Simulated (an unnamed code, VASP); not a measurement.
# Two plane-wave programs on MgZn4O

```
Mg Zn O
1.0
     4.24408    0.00000    0.00000
    -2.12204    3.67548    0.00000
     0.00000    0.00000    6.39919
Mg Zn O
1 4 1
Direct
  0.00000 0.00000 0.50000
  0.33333 0.66667 0.35601
  0.66667 0.33333 0.64399
  0.00000 0.00000 0.22523
  0.00000 0.00000 0.77477
  0.00000 0.00000 0.00000
```

Alike in both runs: task relaxation of cell and atoms; functional PBE; k mesh 4 × 4 × 3; occupations gaussian, width 0.2 eV; no spin polarisation.

|  | VASP | unnamed code |
| --- | --- | --- |
| version | VASP 6.6.1 | unnamed code |
| potentials or method | VASP PAW PBE potentials, release 64 (Mg_sv, Zn, O) | scalar-relativistic, plane waves, PAW |
| plane-wave cutoff (eV) | 840 | 420 |
| valence electrons in the cell | 64 | 64 |

|  | VASP | unnamed code | unnamed code less VASP |
| --- | --- | --- | --- |
| gap on the k mesh at the Fermi level, each at its own relaxed structure (eV) | none | none | - |
| relaxed volume (Å³/atom) | 21.31 | 21.51 | +0.191 |
| relaxed length of the cell vector where the two differ most in proportion (Å) | 4.039 | 4.052 | +0.0129 |

A gap of «none» marks a metal or a gap that the smearing closes.

The k mesh is coarse, so the values compare programs but aren't converged. Noted on VASP's run: the volume moved by over 15 %.

Time and hardware:

|  | VASP | unnamed code |
| --- | --- | --- |
| wall time | not given | 111 s |
| run on | 1 core | 1 thread |
| processor | Intel Xeon Platinum 8488C (Sapphire Rapids) | Intel Xeon at 2.5 GHz (Skylake/Cascade Lake) |
| launch command | `mpirun -np 1 vasp_std > vasp.out` | `dft run input.yaml --threads 1 --pin off --max-ram 2560MiB --backend cpu --events-out ev --progress --plain --runs-dir out` |

Each run was timed once on a shared host, so it is rough. The unnamed code's time covers its whole relaxation, of 14 steps. The unnamed code was a development build.
